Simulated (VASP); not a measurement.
# HBr (Cmc2_1) in VASP: notebook

The runs below take HBr through single point, relaxation of cell and atoms, with r2SCAN.

All numbers are computed with VASP 6.6.1; they aren't measurements. Logs are shortened: lines on timing, memory, paths and dates and some standing lists are left out, and cuts for length are marked.

## Step 1: The cell of the first run

The structure is orthorhombic, space group Cmc2_1 (No. 36). The conventional cell has a = 6.508 Å, b = 5.409 Å, c = 5.452 Å, α = 90.00°, β = 90.00°, γ = 90.00°. H (site symmetry m) has 1 Br at 1.45 Å within 1.9 Å. Br (site symmetry m) has 1 H at 1.45 Å within 1.9 Å.

## Step 2: Single point, r2SCAN

The input, POSCAR:

```
HBr
1.0
    3.2539240000     -2.7044310000      0.0000000000
    3.2539240000      2.7044310000      0.0000000000
    0.0000000000      0.0000000000      5.4523060000
H Br
2 2
Direct
    0.9440700000      0.0559300000      0.6817120000
    0.0559300000      0.9440700000      0.1817120000
    0.7513660000      0.2486340000      0.4972880000
    0.2486340000      0.7513660000      0.9972880000
```

The input, INCAR.step1:

```
PREC = Accurate
ENCUT = 520
ISMEAR = 0
SIGMA = 0.02
LREAL = F
LASPH = T
NELM = 100
NBANDS = 16
GGA = PE
ALGO = Normal
EDIFF = 1E-4
LWAVE = T
LCHARG = F
```

The input, INCAR.step2:

```
PREC = Accurate
ENCUT = 520
EDIFF = 1E-6
ISMEAR = 0
SIGMA = 0.02
LREAL = F
LASPH = T
NELM = 100
ALGO = Normal
ISIF = 2
LWAVE = F
LCHARG = F
METAGGA = R2SCAN
LMIXTAU = T
NBANDS = 16
ISTART = 1
```

The input, KPOINTS:

```
regular mesh
0
Gamma
  6 6 4
```

Potentials or basis: VASP PAW PBE potentials, release 64 (H, Br).

Run with:

```sh
$ cat potpaw_PBE.64/H/POTCAR potpaw_PBE.64/Br/POTCAR > POTCAR
$ cp INCAR.step1 INCAR
$ mpirun -np 1 vasp_std > vasp.out
$ cp INCAR.step2 INCAR
$ mpirun -np 1 vasp_std > vasp.out
```

OUTCAR:

```text
PREC = Accurate
   ENCUT = 520
   EDIFF = 1E-6
   ISMEAR = 0
   LREAL = F
   LASPH = T
   NELM = 100
   ISIF = 2
   METAGGA = R2SCAN
   ISTART = 1

 ion  position               nearest neighbor table
   1  0.944  0.056  0.682-   3 1.45
   2  0.056  0.944  0.182-   4 1.45
   3  0.751  0.249  0.497-   1 1.45
   4  0.249  0.751  0.997-   2 1.45

  LATTYP: Found a base centered orthorhombic cell.
 ALAT       =     5.4088620000
 B/A-ratio  =     1.2031824809
 C/A-ratio  =     1.0080320038

  Lattice vectors:

 A1 = (  -3.2539240000,  -2.7044310000,   0.0000000000)
 A2 = (   3.2539240000,  -2.7044310000,   0.0000000000)
 A3 = (   0.0000000000,   0.0000000000,   5.4523060000)

Analysis of symmetry for initial positions (statically):
=====================================================================
 Subroutine PRICEL returns:
 Original cell was already a primitive cell.

 Routine SETGRP: Setting up the symmetry group for a
 base centered orthorhombic supercell.

 Subroutine GETGRP returns: Found  4 space group operations
 (whereof  2 operations were pure point group operations)
 out of a pool of  8 trial point group operations.

The static configuration has the point symmetry C_1h.
 The point group associated with its full space group is C_2v.

Analysis of symmetry for dynamics (positions and initial velocities):
=====================================================================
 Subroutine PRICEL returns:
 Original cell was already a primitive cell.

 Routine SETGRP: Setting up the symmetry group for a
 base centered orthorhombic supercell.

 Subroutine GETGRP returns: Found  4 space group operations
 (whereof  2 operations were pure point group operations)
 out of a pool of  8 trial point group operations.

The dynamic configuration has the point symmetry C_1h.
 The point group associated with its full space group is C_2v.

 Subroutine INISYM returns: Found  4 space group operations
 (whereof  2 operations are pure point group operations),
 and found     1 'primitive' translations

----------------------------------------------------------------------------------------

                                     Primitive cell

  volume of cell :      95.9607

  direct lattice vectors                    reciprocal lattice vectors
     3.253924000 -2.704431000  0.000000000     0.153660626 -0.184881774  0.000000000
     3.253924000  2.704431000  0.000000000     0.153660626  0.184881774  0.000000000
     0.000000000  0.000000000  5.452306000     0.000000000  0.000000000  0.183408635

  length of vectors
     4.231071783  4.231071783  5.452306000     0.240401452  0.240401452  0.183408635

  position of ions in fractional coordinates (direct lattice)
     0.944070000  0.055930000  0.681712000
     0.055930000  0.944070000  0.181712000
     0.751366000  0.248634000  0.497288000
     0.248634000  0.751366000  0.997288000

  ion indices of the primitive-cell ions
   primitive index   ion index
                 1           1
                 2           2
                 3           3
                 4           4

----------------------------------------------------------------------------------------

 KPOINTS: regular mesh

Automatic generation of k-mesh.
 Grid dimensions read from file:
 generate k-points for:    6    6    4

 Generating k-lattice:

  Cartesian coordinates                     Fractional coordinates (reciprocal lattice)
     0.025610104 -0.030813629  0.000000000     0.166666667  0.000000000  0.000000000
     0.025610104  0.030813629  0.000000000     0.000000000  0.166666667  0.000000000
     0.000000000  0.000000000  0.045852159     0.000000000  0.000000000  0.250000000

  Length of vectors
     0.040066909  0.040066909  0.045852159

  Shift w.r.t. Gamma in fractional coordinates (k-lattice)
     0.000000000  0.000000000  0.000000000

 Subroutine IBZKPT returns following result:
 ===========================================

 Found     39 irreducible k-points:

 Following reciprocal coordinates:
            Coordinates               Weight
  0.000000  0.000000  0.000000      1.000000
  0.166667  0.000000  0.000000      4.000000
  0.333333  0.000000  0.000000      4.000000
  0.500000  0.000000  0.000000      2.000000
  0.166667  0.166667  0.000000      2.000000
  0.333333  0.166667  0.000000      4.000000
[... 16 lines left out ...]
  0.333333  0.333333  0.250000      4.000000
  0.500000  0.333333  0.250000      8.000000
 [... further k-points ...]
   k-points           NKPTS =     39   k-points in BZ     NKDIM =     39   number of bands    NBANDS=     16
   number of dos      NEDOS =    301   number of ions     NIONS =      4
   total plane-waves  NPLWV =  43008
   dimension x,y,z NGX =    32 NGY =   32 NGZ =   42
   dimension x,y,z NGXF=    64 NGYF=   64 NGZF=   84
   ions per type =               2   2
   NGX,Y,Z   is equivalent  to a cutoff of  12.57, 12.57, 12.81 a.u.
   NGXF,Y,Z  is equivalent  to a cutoff of  25.15, 25.15, 25.61 a.u.
 SYSTEM =  unknown system
   PREC   = accura    normal or accurate (medium, high low for compatibility)
   ISTART =      1    job   : 0-new  1-cont  2-samecut
   ICHARG =      0    charge: 1-file 2-atom 10-const
   ISPIN  =      1    spin polarized calculation?
   LNONCOLLINEAR =      F non collinear calculations
   LSORBIT =      F    spin-orbit coupling
   LASPH  =      T    aspherical Exc in radial PAW
   ENCUT  =  520.0 eV  38.22 Ry    6.18 a.u.   7.87  7.87 10.14*2*pi/ulx,y,z
   NELM   =    100;   NELMIN=  2; NELMDL=  0     # of ELM steps
   EDIFF  = 0.1E-05   stopping-criterion for ELM
   LREAL  =      F    real-space projection
   EDIFFG = 0.1E-04   stopping-criterion for IOM
   NSW    =      0    number of steps for IOM
   IBRION =     -1    ionic relax: 0-MD 1-quasi-New 2-CG
   NFREE  =      0    steps in history (QN), initial steepest desc. (CG)
   ISIF   =      2    stress and relaxation
   ISYM   =      2    0-nonsym 1-usesym 2-fastsym
   POTIM  = 0.5000    time-step for ionic-motion
   TEBEG  =    0.0;   TEEND  =   0.0 temperature during run
   PSTRESS=    0.0 pullay stress
   NELECT =      16.0000    total number of electrons
   NUPDOWN=      -1.0000    fix difference up-down
   EMIN   =  10.00;   EMAX   =-10.00  energy-range for DOS
   EFERMI =   0.00;   METHOD = LEGACY
   ISMEAR =     0;   SIGMA  =   0.02  broadening in eV -4-tet -1-fermi 0-gaus
   EFERMI_NEDOS =   21; number of points for ismear=-14 and -15
   IALGO  =     38    algorithm
   IMIX   =      4    mixing-type and parameters
     AMIX     =   0.40;   BMIX     =  1.00
     AMIX_MAG =   1.60;   BMIX_MAG =  1.00
  volume/ion in A,a.u.               =      23.99       161.89
  Fermi-wavevector in a.u.,A,eV,Ry     =   0.901053  1.702743 11.046522  0.811896
  Thomas-Fermi vector in A             =   2.024086
   LORBIT       =      0    0 simple, 1 ext, 2 COOP (PROOUT), +10 PAW based schemes
   METAGGA = R2SCAN    functional components
   LHFCALC =     F    Hartree Fock is set to
   AEXX    =    0.0000 exact exchange contribution
   IVDW    =     0    specifies the selected vdW correction
   LEPSILON=     F    determine dielectric tensor
   LRPA    =     F    only Hartree local field effects (RPA)
 non-spin polarized calculation
 Gauss-broadening in eV      SIGMA  =   0.02
  energy-cutoff  :      520.00
  volume of cell :       95.96
 maximum number of plane-waves:      2604
   NGX = 15   NGY = 15   NGZ = 21

 number of electron      16.0000004 magnetization

 Free energy of the ion-electron system (eV)
  ---------------------------------------------------
  ext. energy  EPLUGINS =         0.00000000
  ---------------------------------------------------
  free energy    TOTEN  =       -34.51943235 eV

  energy without entropy =      -34.51943235  energy(sigma->0) =      -34.51943235

 E-fermi :  -2.5500     XC(G=0):  -7.3645

 val. band max:       -2.6640035692   @ k =   0.0000   0.0000   0.0000
 cond. band min:       2.6770925019   @ k =   0.0000   0.0000   0.0000
 fundamental gap:      5.3410960710
 Fermi energy:        -2.5500110952

 k-point     1 :       0.0000    0.0000    0.0000
  band No.  band energies     occupation
      1     -17.2149      2.00000
      2     -16.5532      2.00000
      3      -7.3759      2.00000
      4      -6.7098      2.00000
      5      -3.2084      2.00000
      6      -3.0509      2.00000
[... 8 lines left out ...]
     15      10.2379      0.00000
     16      10.8871      0.00000

 k-point     2 :       0.1667    0.0000    0.0000
  band No.  band energies     occupation
      1     -17.1686      2.00000
      2     -16.5720      2.00000
      3      -7.3449      2.00000
      4      -6.7196      2.00000
      5      -3.3988      2.00000
      6      -3.2120      2.00000
[... 8 lines left out ...]
     15      10.0130      0.00000
     16      10.1454      0.00000

 k-point     3 :       0.3333    0.0000    0.0000
  band No.  band energies     occupation
      1     -17.0585      2.00000
      2     -16.6269      2.00000
      3      -7.2923      2.00000
      4      -6.7288      2.00000
      5      -3.7910      2.00000
      6      -3.5548      2.00000
[... 8 lines left out ...]
     15       9.1335      0.00000
     16       9.5835      0.00000

 k-point     4 :       0.5000    0.0000    0.0000
  band No.  band energies     occupation
      1     -16.9858      2.00000
      2     -16.6718      2.00000
      3      -7.2723      2.00000
      4      -6.7266      2.00000
      5      -3.9648      2.00000
      6      -3.7281      2.00000
[... 8 lines left out ...]
     15       8.6362      0.00000
     16       9.3353      0.00000

 k-point     5 :       0.1667    0.1667    0.0000
  band No.  band energies     occupation
      1     -17.1581      2.00000
      2     -16.5513      2.00000
      3      -7.3101      2.00000
      4      -6.8147      2.00000
      5      -3.2479      2.00000
      6      -3.2086      2.00000
[... 8 lines left out ...]
     15       9.8103      0.00000
     16      10.7395      0.00000

 k-point     6 :       0.3333    0.1667    0.0000
  band No.  band energies     occupation
      1     -17.0768      2.00000
      2     -16.5749      2.00000
      3      -7.2562      2.00000
      4      -6.8662      2.00000
      5      -3.7442      2.00000
      6      -3.3798      2.00000
[... 8 lines left out ...]
     15       9.9229      0.00000
     16      10.0565      0.00000
[... 267 lines left out ...]
 k-point    21 :      -0.3333    0.1667    0.2500
  band No.  band energies     occupation
      1     -16.9447      2.00000
      2     -16.7092      2.00000
      3      -7.3046      2.00000
      4      -6.9088      2.00000
      5      -3.7010      2.00000
      6      -3.5465      2.00000
[... 8 lines left out ...]
     15       9.3487      0.00000
     16      10.1981      0.00000

 k-point    22 :      -0.1667    0.1667    0.2500
  band No.  band energies     occupation
      1     -17.0285      2.00000
      2     -16.6894      2.00000
      3      -7.2968      2.00000
      4      -6.8135      2.00000
      5      -3.5988      2.00000
      6      -3.3562      2.00000
[... 8 lines left out ...]
     15      10.0082      0.00000
     16      10.6385      0.00000

 k-point    23 :       0.3333    0.3333    0.2500
  band No.  band energies     occupation
      1     -16.9715      2.00000
      2     -16.6232      2.00000
      3      -7.1273      2.00000
      4      -6.9989      2.00000
      5      -4.0252      2.00000
      6      -3.5527      2.00000
[... 8 lines left out ...]
     15       9.8683      0.00000
     16      10.3538      0.00000

 k-point    24 :       0.5000    0.3333    0.2500
  band No.  band energies     occupation
      1     -16.9244      2.00000
      2     -16.6371      2.00000
      3      -7.1958      2.00000
      4      -6.9848      2.00000
      5      -4.1355      2.00000
      6      -3.6262      2.00000
[... 8 lines left out ...]
     15      10.1362      0.00000
     16      11.1876      0.00000

 [... further k-points ...]

------------------------ aborting loop because EDIFF is reached ----------------------------------------

  FORCE on cell =-STRESS in cart. coord.  units (eV):
  Direction    XX          YY          ZZ          XY          YZ          ZX
  --------------------------------------------------------------------------------------
  -------------------------------------------------------------------------------------
  Total       -0.0658258     -0.0274195      0.0146376      0.0000000      0.0000000      0.0000000
  in kB       -1.0990400     -0.4578008      0.2443923      0.0000000      0.0000000      0.0000000
  external PRESSURE =      -0.4374828 kB  Pullay stress =       0.0000000 kB

 VOLUME and BASIS-vectors are now :
 -----------------------------------------------------------------------------
  energy-cutoff  :      520.00
  volume of cell :       95.96
      direct lattice vectors                 reciprocal lattice vectors
     3.253924000 -2.704431000  0.000000000     0.153660626 -0.184881774  0.000000000
     3.253924000  2.704431000  0.000000000     0.153660626  0.184881774  0.000000000
     0.000000000  0.000000000  5.452306000     0.000000000  0.000000000  0.183408635

 POSITION                                       TOTAL-FORCE (eV/Angst)
 -----------------------------------------------------------------------------------
      3.25392     -2.40191      3.71690         0.000000      0.005335      0.008117
      3.25392      2.40191      0.99075         0.000000     -0.005335      0.008117
      3.25392     -1.35960      2.71137         0.000000      0.014090     -0.008117
      3.25392      1.35960      5.43752         0.000000     -0.014090     -0.008117
 -----------------------------------------------------------------------------------
    total drift:                                0.000000     -0.000000     -0.001067

  FREE ENERGIE OF THE ION-ELECTRON SYSTEM (eV)
  ---------------------------------------------------
  free  energy   TOTEN  =       -34.5194323510 eV

  energy  without entropy=      -34.5194323510  energy(sigma->0) =      -34.51943235
```

It took 72 s on 1 thread of Intel Xeon 6975P-C (Granite Rapids), shared host; peak memory 0.23 GiB.

What came out:

```yaml
Free_energy: -34.5194 eV
Pressure: 0.0 GPa
Largest_force: 0.016 eV/Å
Band_gap_on_the_k_mesh: 5.34 eV
```

Forces in eV/Å, atoms in the order of the input:
```
H    0.000  0.005  0.008
H    0.000 -0.005  0.008
Br   0.000  0.014 -0.008
Br   0.000 -0.014 -0.008
```

Stress tensor (GPa, compression positive):
```
-0.11  0.00  0.00
 0.00 -0.05  0.00
 0.00  0.00  0.02
```

Caveat: the PAW data sets were made with another functional, which shifts forces and pressure a little. A k mesh can miss the band edges.

## Step 3: Relaxation of cell and atoms, r2SCAN

POSCAR is that of step 2.

The input, INCAR.step1:

```
PREC = Accurate ; ENCUT = 600
ISMEAR = 0 ; SIGMA = 0.02
LREAL = False ; LASPH = True
NELM = 100 ; GGA = PE
ALGO = Normal ; EDIFF = 1E-4
LWAVE = True ; LCHARG = False
```

The input, INCAR.step2:

```
PREC = Accurate ; ENCUT = 600
EDIFF = 1E-6 ; ISMEAR = 0
SIGMA = 0.02 ; LREAL = False
LASPH = True ; NELM = 100
ALGO = Normal ; ISIF = 3
LWAVE = False ; LCHARG = False
METAGGA = R2SCAN ; LMIXTAU = True
IBRION = 2 ; NSW = 70
EDIFFG = -0.02 ; ISTART = 1
```

KPOINTS is that of step 2.

Potentials or basis: VASP PAW PBE potentials, release 64 (H, Br).

Run with:

```sh
$ cat potpaw_PBE.64/H/POTCAR potpaw_PBE.64/Br/POTCAR > POTCAR
$ cp INCAR.step1 INCAR
$ mpirun -np 1 vasp_std > vasp.out
$ cp INCAR.step2 INCAR
$ mpirun -np 1 vasp_std > vasp.out
```

Run time: 65 s. Hardware: 1 thread of Intel Xeon 6975P-C (Granite Rapids), shared host; peak memory 0.27 GiB.

It converged, with:

* Free energy: -34.5214 eV
* Pressure after relaxing: 0.0 GPa
* Largest force after relaxing: 0.012 eV/Å
* Band gap on the k mesh: 5.34 eV

Forces on the atoms (eV/Å):
```
H    0.000  0.008  0.006
H    0.000 -0.008  0.006
Br   0.000  0.011 -0.006
Br   0.000 -0.011 -0.006
```

Stress tensor (GPa, compression positive):
```
-0.09  0.00  0.00
 0.00 -0.03  0.00
 0.00  0.00  0.04
```

Final structure:
```
H Br
1.0
     3.25392   -2.70443    0.00000
     3.25392    2.70443    0.00000
     0.00000    0.00000    5.45231
H Br
2 2
Direct
  0.94407 0.05593 0.68171
  0.05593 0.94407 0.18171
  0.75137 0.24863 0.49729
  0.24863 0.75137 0.99729
```

Levels at points of the mesh, in eV from the valence-band top:
```tsv
k point	band 5	band 6	band 7	band 8	band 9	band 10	band 11	band 12
(0.00, 0.00, 0.00)	-0.54	-0.39	-0.34	0.00	5.34	6.44	7.45	8.87
(0.50, 0.00, 0.00)	-1.30	-1.06	-0.46	-0.42	7.17	7.57	9.36	9.40
(0.50, 0.50, 0.00)	-1.75	-0.77	-0.65	-0.42	5.75	5.92	7.48	8.82
(0.00, 0.00, 0.50)	-0.87	-0.87	-0.19	-0.19	7.41	7.41	8.52	8.52
(0.50, 0.00, 0.50)	-0.85	-0.85	-0.26	-0.26	6.29	6.29	8.94	8.94
(0.50, 0.50, 0.50)	-1.15	-1.15	-1.02	-1.02	7.11	7.11	9.42	9.42
```

Caveat: the relaxation stopped at its first step, so nothing moved; the PAW data sets were made with another functional, which shifts forces and pressure a little. A k mesh can miss the band edges.
